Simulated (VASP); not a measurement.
# LiTaO3 (R3c) in VASP: single point with PBEsol

Aim: the single point of LiTaO3 with PBEsol.

Everything below comes from runs of VASP 6.6.1. Logs are shortened: lines on timing, memory, paths and dates and some standing lists are left out, and cuts for length are marked.

### Step 1. The cell of the first run

It takes space group R3c (No. 161, trigonal). The conventional cell has a = 5.154 Å, b = 5.154 Å, c = 13.783 Å, α = 90.00°, β = 90.00°, γ = 120.00°. Li (site symmetry 3) has 6 O at 2.04 to 2.31 Å within 2.7 Å. Within 2.5 Å of Ta (site symmetry 3) lie 6 O at 1.91 to 2.07 Å. O (site symmetry 1) has 2 Ta at 1.91 to 2.07 Å and 2 Li at 2.04 to 2.31 Å within 2.5 Å.

### Step 2. Single point, PBEsol

INCAR reads:

```
SYSTEM = LiTaO3
PREC = Accurate
ENCUT = 750
EDIFF = 1E-6
ISMEAR = 1
SIGMA = 0.05
LREAL = .False.
LASPH = .True.
NELM = 120
ALGO = Normal
ISIF = 2
LWAVE = .False.
LCHARG = .False.
GGA = PS
NBANDS = 43
GGA_COMPAT = .False.
```

KPOINTS reads:

```
Automatic mesh
0
Gamma
  6 6 6
  0 0 0
```

POSCAR reads:

```
LiTaO3
1.0
    2.5770000000      1.4878316400      4.5943333300
   -2.5770000000      1.4878316400      4.5943333300
    0.0000000000     -2.9756632900      4.5943333300
Li Ta O
2 2 6
Direct
    0.2808000005      0.2808000005      0.2807999996
    0.7808000014      0.7808000014      0.7807999988
    0.0009000000      0.0009000000      0.0009000000
    0.5009000009      0.5009000009      0.5008999992
    0.1192700008      0.3637000008      0.7264299986
    0.7264300001      0.1192700001      0.3636999999
    0.3637000006      0.7264300006      0.1192699990
    0.2264300015      0.8637000015      0.6192699982
    0.8637000006      0.6192700006      0.2264300001
    0.6192700010      0.2264300010      0.8636999992
```

Potentials or basis: VASP PAW PBE potentials, release 64 (Li_sv, Ta_pv, O).

Started as:

```
> cat potpaw_PBE.64/Li_sv/POTCAR potpaw_PBE.64/Ta_pv/POTCAR potpaw_PBE.64/O/POTCAR > POTCAR
> mpirun -np 1 vasp_std > vasp.out
```

OUTCAR:

```text
SYSTEM = LiTaO3
   PREC = Accurate
   ENCUT = 750
   EDIFF = 1E-6
   ISMEAR = 1
   LREAL = .False.
   LASPH = .True.
   NELM = 120
   ISIF = 2
   GGA = PS

 ion  position               nearest neighbor table
   1  0.281  0.281  0.281-   8 2.04   9 2.04  10 2.04   4 3.03   3 3.07   3 3.07   3 3.07
   2  0.781  0.781  0.781-   6 2.04   5 2.04   7 2.04   3 3.03   4 3.07   4 3.07   4 3.07
   3  0.001  0.001  0.001-   7 1.91   6 1.91   5 1.91   9 2.07  10 2.07   8 2.07   2 3.03   1 3.07
                             1 3.07   1 3.07
   4  0.501  0.501  0.501-   9 1.91   8 1.91  10 1.91   5 2.07   6 2.07   7 2.07   1 3.03   2 3.07
                             2 3.07   2 3.07
   5  0.119  0.364  0.726-   3 1.91   2 2.04   4 2.07
   6  0.726  0.119  0.364-   3 1.91   2 2.04   4 2.07
   7  0.364  0.726  0.119-   3 1.91   2 2.04   4 2.07
   8  0.226  0.864  0.619-   4 1.91   1 2.04   3 2.07
   9  0.864  0.619  0.226-   4 1.91   1 2.04   3 2.07
  10  0.619  0.226  0.864-   4 1.91   1 2.04   3 2.07

  LATTYP: Found a trigonal (rhomboedric) cell.
 ALAT       =     5.4737985655
 COS(alpha) =     0.5567168640

  Lattice vectors:

 A1 = (   2.5770000000,   1.4878316400,   4.5943333300)
 A2 = (  -2.5770000000,   1.4878316400,   4.5943333300)
 A3 = (   0.0000000000,  -2.9756632900,   4.5943333300)

Analysis of symmetry for initial positions (statically):
=====================================================================
 Subroutine PRICEL returns:
 Original cell was already a primitive cell.

 Routine SETGRP: Setting up the symmetry group for a
 trigonal (rhombohedral) supercell.

 Subroutine GETGRP returns: Found  6 space group operations
 (whereof  3 operations were pure point group operations)
 out of a pool of 12 trial point group operations.

The static configuration has the point symmetry C_3 .
 The point group associated with its full space group is C_3v.

Analysis of symmetry for dynamics (positions and initial velocities):
=====================================================================
 Subroutine PRICEL returns:
 Original cell was already a primitive cell.

 Routine SETGRP: Setting up the symmetry group for a
 trigonal (rhombohedral) supercell.

 Subroutine GETGRP returns: Found  6 space group operations
 (whereof  3 operations were pure point group operations)
 out of a pool of 12 trial point group operations.

The dynamic configuration has the point symmetry C_3 .
 The point group associated with its full space group is C_3v.

 Subroutine INISYM returns: Found  6 space group operations
 (whereof  3 operations are pure point group operations),
 and found     1 'primitive' translations

----------------------------------------------------------------------------------------

                                     Primitive cell

  volume of cell :     105.6920

  direct lattice vectors                    reciprocal lattice vectors
     2.577000000  1.487831640  4.594333330     0.194024059  0.112019843  0.072553145
    -2.577000000  1.487831640  4.594333330    -0.194024059  0.112019843  0.072553145
     0.000000000 -2.975663290  4.594333330     0.000000000 -0.224039685  0.072553145

  length of vectors
     5.473798566  5.473798566  5.473798568     0.235494670  0.235494670  0.235494670

  position of ions in fractional coordinates (direct lattice)
     0.280800001  0.280800001  0.280800000
     0.780800001  0.780800001  0.780799999
     0.000900000  0.000900000  0.000900000
     0.500900001  0.500900001  0.500899999
     0.119270001  0.363700001  0.726429999
     0.726430000  0.119270000  0.363700000
     0.363700001  0.726430001  0.119269999
     0.226430001  0.863700002  0.619269998
     0.863700001  0.619270001  0.226430000
     0.619270001  0.226430001  0.863699999

  ion indices of the primitive-cell ions
   primitive index   ion index
                 1           1
                 2           2
                 3           3
                 4           4
                 5           5
                 6           6
                 7           7
                 8           8
                 9           9
                10          10

----------------------------------------------------------------------------------------

 KPOINTS: Automatic mesh

Automatic generation of k-mesh.
 Grid dimensions read from file:
 generate k-points for:    6    6    6

 Generating k-lattice:

  Cartesian coordinates                     Fractional coordinates (reciprocal lattice)
     0.032337343  0.018669974  0.012092191     0.166666667 -0.000000000  0.000000000
    -0.032337343  0.018669974  0.012092191    -0.000000000  0.166666667  0.000000000
     0.000000000 -0.037339948  0.012092191     0.000000000  0.000000000  0.166666667

  Length of vectors
     0.039249112  0.039249112  0.039249112

  Shift w.r.t. Gamma in fractional coordinates (k-lattice)
     0.000000000  0.000000000  0.000000000

 Subroutine IBZKPT returns following result:
 ===========================================

 Found     32 irreducible k-points:

 Following reciprocal coordinates:
            Coordinates               Weight
  0.000000  0.000000  0.000000      1.000000
  0.166667 -0.000000  0.000000      6.000000
  0.333333  0.000000  0.000000      6.000000
  0.500000  0.000000  0.000000      3.000000
  0.166667  0.166667  0.000000      6.000000
  0.333333  0.166667  0.000000     12.000000
[... 16 lines left out ...]
  0.500000  0.500000  0.166667      6.000000
 -0.333333  0.500000  0.166667     12.000000
 [... further k-points ...]
   k-points           NKPTS =     32   k-points in BZ     NKDIM =     32   number of bands    NBANDS=     43
   number of dos      NEDOS =    301   number of ions     NIONS =     10
   total plane-waves  NPLWV = 125000
   dimension x,y,z NGX =    50 NGY =   50 NGZ =   50
   dimension x,y,z NGXF=   100 NGYF=  100 NGZF=  100
   ions per type =               2   2   6
   NGX,Y,Z   is equivalent  to a cutoff of  15.19, 15.19, 15.19 a.u.
   NGXF,Y,Z  is equivalent  to a cutoff of  30.37, 30.37, 30.37 a.u.
 SYSTEM =  LiTaO3
   PREC   = accura    normal or accurate (medium, high low for compatibility)
   ISTART =      0    job   : 0-new  1-cont  2-samecut
   ICHARG =      2    charge: 1-file 2-atom 10-const
   ISPIN  =      1    spin polarized calculation?
   LNONCOLLINEAR =      F non collinear calculations
   LSORBIT =      F    spin-orbit coupling
   LASPH  =      T    aspherical Exc in radial PAW
   ENCUT  =  750.0 eV  55.12 Ry    7.42 a.u.  12.22 12.22 12.22*2*pi/ulx,y,z
   NELM   =    120;   NELMIN=  2; NELMDL= -5     # of ELM steps
   EDIFF  = 0.1E-05   stopping-criterion for ELM
   LREAL  =      F    real-space projection
   EDIFFG = 0.1E-04   stopping-criterion for IOM
   NSW    =      0    number of steps for IOM
   IBRION =     -1    ionic relax: 0-MD 1-quasi-New 2-CG
   NFREE  =      0    steps in history (QN), initial steepest desc. (CG)
   ISIF   =      2    stress and relaxation
   ISYM   =      2    0-nonsym 1-usesym 2-fastsym
   POTIM  = 0.5000    time-step for ionic-motion
   TEBEG  =    0.0;   TEEND  =   0.0 temperature during run
   PSTRESS=    0.0 pullay stress
   NELECT =      64.0000    total number of electrons
   NUPDOWN=      -1.0000    fix difference up-down
   EMIN   =  10.00;   EMAX   =-10.00  energy-range for DOS
   EFERMI =   0.00;   METHOD = LEGACY
   ISMEAR =     1;   SIGMA  =   0.05  broadening in eV -4-tet -1-fermi 0-gaus
   EFERMI_NEDOS =   21; number of points for ismear=-14 and -15
   IALGO  =     38    algorithm
   IMIX   =      4    mixing-type and parameters
     AMIX     =   0.40;   BMIX     =  1.00
     AMIX_MAG =   1.60;   BMIX_MAG =  1.00
  volume/ion in A,a.u.               =      10.57        71.32
  Fermi-wavevector in a.u.,A,eV,Ry     =   1.385014  2.617297 26.099564  1.918264
  Thomas-Fermi vector in A             =   2.509464
   LORBIT       =      0    0 simple, 1 ext, 2 COOP (PROOUT), +10 PAW based schemes
   GGA     = PS    functional components
   LHFCALC =     F    Hartree Fock is set to
   AEXX    =    0.0000 exact exchange contribution
   IVDW    =     0    specifies the selected vdW correction
   LEPSILON=     F    determine dielectric tensor
   LRPA    =     F    only Hartree local field effects (RPA)
 non-spin polarized calculation
 Methfessel and Paxton  Order N= 1 SIGMA  =   0.05
  energy-cutoff  :      750.00
  volume of cell :      105.69
 maximum number of plane-waves:      4958
 NGX is ok and might be reduce to    50
   NGX = 25   NGY = 25   NGZ = 25

 number of electron      63.9999994 magnetization

 Free energy of the ion-electron system (eV)
  ---------------------------------------------------
  ext. energy  EPLUGINS =         0.00000000
  ---------------------------------------------------
  free energy    TOTEN  =       -87.81276238 eV

  energy without entropy =      -87.81308765  energy(sigma->0) =      -87.81287080

 E-fermi :   1.6597     XC(G=0): -11.1041

 val. band max:        1.6321027854   @ k =   0.1667   0.1667   0.1667
 cond. band min:       5.4326745752   @ k =   0.0000   0.0000   0.0000
 fundamental gap:      3.8005717898
 Fermi energy:         1.6596652794

 k-point     1 :       0.0000    0.0000    0.0000
  band No.  band energies     occupation
      1     -40.2984      2.00000
      2     -40.2954      2.00000
      3     -31.9683      2.00000
      4     -31.9683      2.00000
      5     -31.9345      2.00000
      6     -31.8534      2.00000
[... 35 lines left out ...]
     42      11.9051      0.00000
     43      13.0723      0.00000

 k-point     2 :       0.1667   -0.0000    0.0000
  band No.  band energies     occupation
      1     -40.2983      2.00000
      2     -40.2956      2.00000
      3     -31.9616      2.00000
      4     -31.9608      2.00000
      5     -31.9253      2.00000
      6     -31.8619      2.00000
[... 1004 lines left out ...]
 k-point    24 :      -0.3333    0.5000    0.1667
  band No.  band energies     occupation
      1     -40.2973      2.00000
      2     -40.2967      2.00000
      3     -31.9725      2.00000
      4     -31.9706      2.00000
      5     -31.9306      2.00000
      6     -31.8702      2.00000
[... 35 lines left out ...]
     42      11.6747      0.00000
     43      12.2489      0.00000

 [... further k-points ...]

------------------------ aborting loop because EDIFF is reached ----------------------------------------

  FORCE on cell =-STRESS in cart. coord.  units (eV):
  Direction    XX          YY          ZZ          XY          YZ          ZX
  --------------------------------------------------------------------------------------
  -------------------------------------------------------------------------------------
  Total        0.1603025      0.1603025     -0.0103033      0.0000000      0.0000000      0.0000000
  in kB        2.4300141      2.4300141     -0.1561863      0.0000000      0.0000000      0.0000000
  external PRESSURE =       1.5679473 kB  Pullay stress =       0.0000000 kB

 VOLUME and BASIS-vectors are now :
 -----------------------------------------------------------------------------
  energy-cutoff  :      750.00
  volume of cell :      105.69
      direct lattice vectors                 reciprocal lattice vectors
     2.577000000  1.487831640  4.594333330     0.194024059  0.112019843  0.072553145
    -2.577000000  1.487831640  4.594333330    -0.194024059  0.112019843  0.072553145
     0.000000000 -2.975663290  4.594333330     0.000000000 -0.224039685  0.072553145

 POSITION                                       TOTAL-FORCE (eV/Angst)
 -----------------------------------------------------------------------------------
      0.00000     -0.00000      3.87027         0.000000     -0.000000      0.059059
      0.00000     -0.00000     10.76177         0.000000     -0.000000      0.059059
      0.00000     -0.00000      0.01240         0.000000      0.000000     -0.264343
      0.00000      0.00000      6.90390         0.000000      0.000000     -0.264343
     -0.62990     -1.44303      5.55639        -0.059711      0.098971      0.068428
      1.56465      0.17601      5.55639        -0.055856     -0.101197      0.068428
     -0.93476      1.26702      5.55639         0.115567      0.002226      0.068428
     -1.64224     -0.22081      7.85355        -0.115567      0.002226      0.068428
      0.62990      1.53263      7.85355         0.059711      0.098971      0.068428
      1.01235     -1.31182      7.85355         0.055856     -0.101197      0.068428
 -----------------------------------------------------------------------------------
    total drift:                                0.000006     -0.000007     -0.000729

  FREE ENERGIE OF THE ION-ELECTRON SYSTEM (eV)
  ---------------------------------------------------
  free  energy   TOTEN  =       -87.8127623774 eV

  energy  without entropy=      -87.8130876521  energy(sigma->0) =      -87.81287080
```

It took 9.7 min on 1 thread of AMD EPYC 9755, shared host; peak memory 0.43 GiB.

Results:

- Free energy: -87.8128 eV
- Pressure: 0.2 GPa
- Largest force: 0.264 eV/Å
- Band gap on the k mesh: 3.80 eV (least direct gap 3.82 eV)

Forces in eV/Å, atoms in the order of the input:
```
Li   0.000  0.000  0.059
Li   0.000  0.000  0.059
Ta   0.000  0.000 -0.264
Ta   0.000  0.000 -0.264
O   -0.060  0.099  0.068
O   -0.056 -0.101  0.068
O    0.116  0.002  0.068
O   -0.116  0.002  0.068
O    0.060  0.099  0.068
O    0.056 -0.101  0.068
```

Caveat: the PAW data sets were made with another functional, which shifts forces and pressure a little; spin-orbit coupling is left out, which moves the levels of the heavy elements.
